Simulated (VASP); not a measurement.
# MoS2 in VASP: single point with LDA

Aim: the single point of MoS2 with LDA.

Everything below comes from runs of VASP 6.6.1. Logs are shortened: lines on timing, memory, paths and dates and some standing lists are left out, and cuts for length are marked.

### Step 1. The cell of the first run

The cell holds a slab with vacuum, 3 atoms: a = 3.120 Å, b = 3.120 Å, c = 24.903 Å, α = 90.00°, β = 90.00°, γ = 120.00°.

### Step 2. Single point, LDA

The input, INCAR:

```
PREC     = Accurate       # precision mode
ENCUT    = 400            # plane-wave cutoff, eV
EDIFF    = 1E-6           # SCF threshold, eV
ISMEAR   = 0              # smearing method
SIGMA    = 0.04           # smearing width, eV
LREAL    = False          # projectors in reciprocal space
LASPH    = True           # aspherical terms in the spheres
NELM     = 120            # most SCF steps
ALGO     = Normal         # electronic algorithm
ISIF     = 2              # what is computed and relaxed
LWAVE    = False          # write WAVECAR
LCHARG   = False          # write CHGCAR
LDIPOL   = True         
IDIPOL   = 3            
DIPOL    = 0.5 0.5 0.645
GGA      = CA             # functional
NBANDS   = 20             # bands
GGA_COMPAT= False        
NELMDL   = -8
```

The input, KPOINTS:

```
regular mesh
0
Gamma
  12 12 1
```

The input, POSCAR:

```
MoS2
1.0
    3.1200743888      0.0000000000      0.0000000000
   -1.5600371944      2.7020636824      0.0000000000
    0.0000000000      0.0000000000     24.9031778538
S Mo
2 1
Direct
    0.6666666667      0.3333333333      0.5824420739
    0.6666666667      0.3333333333      0.7081307476
    0.0000000000      1.0000000000      0.6457163587
```

Potentials or basis: VASP PAW LDA potentials, release 64 (S, Mo_sv).

Command:

```console
cat potpaw_LDA.64/S/POTCAR potpaw_LDA.64/Mo_sv/POTCAR > POTCAR
mpirun -np 1 vasp_std > vasp.out
```

OUTCAR:

```text
PREC = Accurate
   ENCUT = 400
   EDIFF = 1E-6
   ISMEAR = 0
   LREAL = False
   LASPH = True
   NELM = 120
   ISIF = 2
   GGA = CA
   NELMDL = -8

 ion  position               nearest neighbor table
   1  0.667  0.333  0.582-   3 2.39   3 2.39   3 2.39
   2  0.667  0.333  0.708-   3 2.38   3 2.38   3 2.38
   3  0.000  0.000  0.646-   2 2.38   2 2.38   2 2.38   1 2.39   1 2.39   1 2.39

  LATTYP: Found a hexagonal cell.
 ALAT       =     3.1200743888
 C/A-ratio  =     7.9815974719

  Lattice vectors:

 A1 = (   3.1200743888,   0.0000000000,   0.0000000000)
 A2 = (  -1.5600371944,   2.7020636824,   0.0000000000)
 A3 = (   0.0000000000,   0.0000000000,  24.9031778538)

Analysis of symmetry for initial positions (statically):
=====================================================================
 Subroutine PRICEL returns:
 Original cell was already a primitive cell.

 Routine SETGRP: Setting up the symmetry group for a
 hexagonal supercell.

 Subroutine GETGRP returns: Found  6 space group operations
 (whereof  6 operations were pure point group operations)
 out of a pool of 24 trial point group operations.

The static configuration has the point symmetry C_3v.

Analysis of symmetry for dynamics (positions and initial velocities):
=====================================================================
 Subroutine PRICEL returns:
 Original cell was already a primitive cell.

 Routine SETGRP: Setting up the symmetry group for a
 hexagonal supercell.

 Subroutine GETGRP returns: Found  6 space group operations
 (whereof  6 operations were pure point group operations)
 out of a pool of 24 trial point group operations.

The dynamic configuration has the point symmetry C_3v.

 Subroutine INISYM returns: Found  6 space group operations
 (whereof  6 operations are pure point group operations),
 and found     1 'primitive' translations

----------------------------------------------------------------------------------------

                                     Primitive cell

  volume of cell :     209.9497

  direct lattice vectors                    reciprocal lattice vectors
     3.120074389  0.000000000  0.000000000     0.320505179  0.185043751  0.000000000
    -1.560037194  2.702063682  0.000000000     0.000000000  0.370087503  0.000000000
     0.000000000  0.000000000 24.903177854     0.000000000  0.000000000  0.040155518

  length of vectors
     3.120074389  3.120074389 24.903177854     0.370087503  0.370087503  0.040155518

[... 82 lines left out ...]
   ISIF   =      2    stress and relaxation
   ISYM   =      2    0-nonsym 1-usesym 2-fastsym
   POTIM  = 0.5000    time-step for ionic-motion
   TEBEG  =    0.0;   TEEND  =   0.0 temperature during run
   PSTRESS=    0.0 pullay stress
   NELECT =      26.0000    total number of electrons
   NUPDOWN=      -1.0000    fix difference up-down
   EMIN   =  10.00;   EMAX   =-10.00  energy-range for DOS
   EFERMI =   0.00;   METHOD = LEGACY
   ISMEAR =     0;   SIGMA  =   0.04  broadening in eV -4-tet -1-fermi 0-gaus
   EFERMI_NEDOS =   21; number of points for ismear=-14 and -15
   IALGO  =     38    algorithm
   IMIX   =      4    mixing-type and parameters
     AMIX     =   0.40;   BMIX     =  1.00
     AMIX_MAG =   1.60;   BMIX_MAG =  1.00
  volume/ion in A,a.u.               =      69.98       472.27
  Fermi-wavevector in a.u.,A,eV,Ry     =   0.816008  1.542031  9.059689  0.665868
  Thomas-Fermi vector in A             =   1.926198
   LORBIT       =      0    0 simple, 1 ext, 2 COOP (PROOUT), +10 PAW based schemes
   GGA     = CA    functional components
   LHFCALC =     F    Hartree Fock is set to
   AEXX    =    0.0000 exact exchange contribution
   IVDW    =     0    specifies the selected vdW correction
   LEPSILON=     F    determine dielectric tensor
   LRPA    =     F    only Hartree local field effects (RPA)
 non-spin polarized calculation
 Gauss-broadening in eV      SIGMA  =   0.04
  energy-cutoff  :      400.00
  volume of cell :      209.95
 maximum number of plane-waves:      3851
   NGX = 11   NGY = 11   NGZ = 81

 dipolmoment           0.000000      0.000000     -0.000398 electrons x Angstroem

 number of electron      26.0000002 magnetization

 dipolmoment           0.000000      0.000000      0.000820 electrons x Angstroem

 Free energy of the ion-electron system (eV)
  ---------------------------------------------------
  ext. energy  EPLUGINS =         0.00000000
  ---------------------------------------------------
  free energy    TOTEN  =       -24.36085364 eV

  energy without entropy =      -24.36085364  energy(sigma->0) =      -24.36085364

 E-fermi :  -2.5616     XC(G=0):  -3.2068

 val. band max:       -2.8662606996   @ k =   0.3333   0.3333   0.0000
 cond. band min:      -0.9758849788   @ k =   0.3333   0.3333   0.0000
 fundamental gap:      1.8903757208
 Fermi energy:        -2.5616100713

 k-point     1 :       0.0000    0.0000    0.0000
  band No.  band energies     occupation
      1     -63.2857      2.00000
      2     -37.6805      2.00000
      3     -37.3813      2.00000
      4     -37.3813      2.00000
      5     -17.0805      2.00000
      6     -15.7273      2.00000
[... 426 lines left out ...]
     19       4.6943      0.00000
     20       6.7065      0.00000

------------------------ aborting loop because EDIFF is reached ----------------------------------------

 vacuum level on the upper side and lower side of the slab       (xc-potential included)        -0.002        -0.019

  FORCE on cell =-STRESS in cart. coord.  units (eV):
  Direction    XX          YY          ZZ          XY          YZ          ZX
  --------------------------------------------------------------------------------------
  -------------------------------------------------------------------------------------
  Total       -0.2860949     -0.2860949     -0.7906156     -0.0000000      0.0000000      0.0000000
  in kB       -2.1832598     -2.1832598     -6.0333794     -0.0000000      0.0000000      0.0000000
  external PRESSURE =      -3.4666330 kB  Pullay stress =       0.0000000 kB

 VOLUME and BASIS-vectors are now :
 -----------------------------------------------------------------------------
  energy-cutoff  :      400.00
  volume of cell :      209.95
      direct lattice vectors                 reciprocal lattice vectors
     3.120074389  0.000000000  0.000000000     0.320505179  0.185043751  0.000000000
    -1.560037194  2.702063682  0.000000000     0.000000000  0.370087503  0.000000000
     0.000000000  0.000000000 24.903177854     0.000000000  0.000000000  0.040155518

 POSITION                                       TOTAL-FORCE (eV/Angst)
 -----------------------------------------------------------------------------------
      1.56004      0.90069     14.50466        -0.000000     -0.000000      0.389765
      1.56004      0.90069     17.63471         0.000000      0.000000     -0.053320
      0.00000      0.00000     16.08039        -0.000000     -0.000000     -0.336445
 -----------------------------------------------------------------------------------
    total drift:                                0.000000     -0.000000     -0.000622

  FREE ENERGIE OF THE ION-ELECTRON SYSTEM (eV)
  ---------------------------------------------------
  free  energy   TOTEN  =       -24.3608536429 eV

  energy  without entropy=      -24.3608536429  energy(sigma->0) =      -24.36085364

 vacuum level on the upper side and lower side of the slab         3.260         3.243
```

OSZICAR:

```text
N       E                     dE             d eps       ncg     rms          rms(c)
DAV:   1     0.131358925173E+03    0.13136E+03   -0.12225E+04  1064   0.823E+02
DAV:   2    -0.156725324930E+02   -0.14703E+03   -0.14321E+03  1032   0.210E+02
DAV:   3    -0.256442642762E+02   -0.99717E+01   -0.98929E+01   984   0.494E+01
DAV:   4    -0.258149490018E+02   -0.17068E+00   -0.17045E+00   976   0.715E+00
[... 17 lines left out ...]
DAV:  22    -0.243608267592E+02   -0.19748E-04   -0.81220E-07   808   0.242E-03    0.117E-03
DAV:  23    -0.243608459853E+02   -0.19226E-04   -0.58293E-07   700   0.201E-03    0.519E-04
DAV:  24    -0.243608506424E+02   -0.46571E-05   -0.11397E-07   684   0.997E-04    0.289E-04
DAV:  25    -0.243608533816E+02   -0.27392E-05   -0.93995E-08   612   0.737E-04    0.854E-05
DAV:  26    -0.243608536429E+02   -0.26135E-06   -0.35151E-09   568   0.237E-04
   1 F= -.24360854E+02 E0= -.24360854E+02  d E =-.201286E-28
```

Run time: 80 s. Hardware: 1 thread of Intel Xeon Platinum 8488C (Sapphire Rapids), shared host; peak memory 0.22 GiB.

Results:

```
Free energy            : -24.3609 eV
Largest force          : 0.390 eV/Å
Band gap on the k mesh : 1.89 eV
```

Forces in eV/Å, atoms in the order of the input:
```
S    0.000  0.000  0.390
S    0.000  0.000 -0.053
Mo   0.000  0.000 -0.336
```
